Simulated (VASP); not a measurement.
A run of VASP 6.6.1 is set up as follows.

File INCAR:

```
SYSTEM = Ca2Sn2N
PREC     = Accurate       ! precision mode
ENCUT    = 520            ! plane-wave cutoff, eV
EDIFF    = 1E-7           ! SCF threshold, eV
ISMEAR   = 0              ! smearing method
SIGMA    = 0.2            ! smearing width, eV
LREAL    = .FALSE.        ! projectors in reciprocal space
LASPH    = .TRUE.         ! aspherical terms in the spheres
NELM     = 80             ! most SCF steps
ALGO     = Normal         ! electronic algorithm
ISIF     = 2              ! what is computed and relaxed
LWAVE    = .FALSE.        ! write WAVECAR
LCHARG   = .TRUE.         ! write CHGCAR
GGA      = PE             ! functional
LELF     = .TRUE.         ! ELF
LVHAR    = .TRUE.       
NBANDS   = 64             ! bands
```

KPOINTS

```
Automatic mesh
0
G
  6 6 1
  0 0 0
```

POSCAR

```
Ca2Sn2N
1.0
    3.5458858109      0.0021713828     -0.0031788791
   -1.7709996685      3.0691595186     -0.0002273989
   -0.0178448491     -0.0114998341     22.0036813028
Ca Sn N
4 4 2
Direct
    0.6660458698      0.3320494519      0.9429267006
    0.3341835655      0.6663888303      0.0570600190
    0.6668331695      0.3345944848      0.5570630270
    0.3320069037      0.6672542712      0.4429466914
    0.3353114100      0.6696261266      0.6838249230
    0.3327116959      0.6666666400      0.8161376315
    0.6675872175      0.3314768202      0.1838618654
    0.6657807173      0.3317257564      0.3161820482
    0.0001467231     -0.0007261730     -0.0000051867
   -0.0006072723      0.0009437916      0.5000022807
```

Potentials or basis: VASP PAW PBE potentials, release 64 (Ca_sv, Sn_d, N).

The run is started by

```bash
$ cat potpaw_PBE.64/Ca_sv/POTCAR potpaw_PBE.64/Sn_d/POTCAR potpaw_PBE.64/N/POTCAR > POTCAR
$ mpirun -np 1 vasp_std > vasp.out
```

(1) Predict the band gap on the k mesh.

(2) What does it give for the pressure?

(3) Predict the largest force.

Answers

(1) zero (bands 53 and 54 overlap by 3.54 eV).

(2) 0.2 GPa.

(3) 0.060 eV/Å.

Caveat: spin-orbit coupling is left out, which moves the levels of the heavy elements.

Time and hardware: the PBE single point behind this (10 atoms in its input) needed 11 min of wall time on one MPI rank of virtual AMD Turin. The host was shared, so the time is rough.
